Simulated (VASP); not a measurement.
P: electric field gradients with PBE

The system is P.

```
P
1.0
     0.00000    2.75830    2.75830
     2.75830    0.00000    2.75830
     2.75830    2.75830    0.00000
P
2
Direct
  0.00000 0.00000 0.00000
  0.25000 0.25000 0.25000
```

This isn't the form of P at room conditions, which is orthorhombic.

```
Program                : VASP 6.6.1
Task                   : electric field gradients
Functional             : PBE
Potentials or basis    : VASP PAW PBE potentials, release 64 (P)
Cutoff                 : 520 eV
k mesh                 : 11 × 11 × 11
Occupations            : fermi-dirac, width 0.08 eV
Spin                   : no spin polarisation
Dipole correction      : no
Further INCAR settings : ALGO = Normal; EDIFF = 1e-08; NBANDS = 12
```

```yaml
Pressure: -0.9 GPa
Band_gap_on_the_k_mesh: zero (bands 5 and 6 overlap by 1.67 eV)
Largest_electric_field_gradient_by_atom: under 0.05 V/Å² on every atom
```

Levels at points of the mesh, in eV from the Fermi level:
```csv
k point,band 1,band 2,band 3,band 4,band 5,band 6,band 7,band 8,band 9,band 10
"(0.00, 0.00, 0.00)",-14.77,-3.54,-2.93,-2.93,-2.93,0.17,0.17,0.17,6.02,6.91
```

It took 26 s on 1 thread of AMD EPYC 7R13 Processor (Zen 3), with other jobs on the host, peak memory 0.13 GiB.
